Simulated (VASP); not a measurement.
Write the native input for VASP 6.6.1 that does the following.

```
Task                   : single point
Functional             : PBE
Potentials or basis    : VASP PAW PBE potentials, release 64 (Zr_sv, Nb_sv, N)
Cutoff                 : 520 eV
k mesh                 : 6 × 6 × 6
Occupations            : gaussian, width 0.1 eV
Spin                   : no spin polarisation
Dipole correction      : no
Further INCAR settings : ALGO = Normal; EDIFF = 1e-06; NBANDS = 35
```

The structure of Zr2NbN3 lies in POSCAR:

```
Zr2NbN3
1.0
    5.4294046554      0.0000000000      0.0000000000
   -2.7147023277      4.7020023590      0.0000000000
    0.0000000000      0.0000000000      3.0481935237
Zr Nb N
2 1 3
Direct
    0.3333333333      0.6666666667      0.0000000000
    0.6666666667      0.3333333333      0.0000000000
    0.0000000000      0.0000000000      0.5000000000
    0.5000000000      0.0000000000      0.5000000000
    0.0000000000      0.5000000000      0.5000000000
    0.5000000000      0.5000000000      0.5000000000
```

The cell was generated, and may not be a known phase.

The input as run:

INCAR

```
ALGO = Normal
EDIFF = 1E-6
ENCUT = 520
GGA = PE
ISIF = 2
ISMEAR = 0
LASPH = True
LCHARG = False
LREAL = False
LWAVE = False
NBANDS = 35
NELM = 80
PREC = Accurate
SIGMA = 0.1
```

KPOINTS

```
k-points
0
Gamma
  6 6 6
```

Potentials or basis: VASP PAW PBE potentials, release 64 (Zr_sv, Nb_sv, N).

The run is started by

```console
$ cat potpaw_PBE.64/Zr_sv/POTCAR potpaw_PBE.64/Nb_sv/POTCAR potpaw_PBE.64/N/POTCAR > POTCAR
$ mpirun -np 1 vasp_std > vasp.out
```

Results of the run:

```yaml
Pressure: 0.0 GPa
Band_gap_on_the_k_mesh: zero (bands 26 and 27 overlap by 0.94 eV)
```

It took 36 s on 1 thread of Intel(R) Xeon(R) 6975P-C (Granite Rapids), with other jobs on the host, peak memory 0.22 GiB.
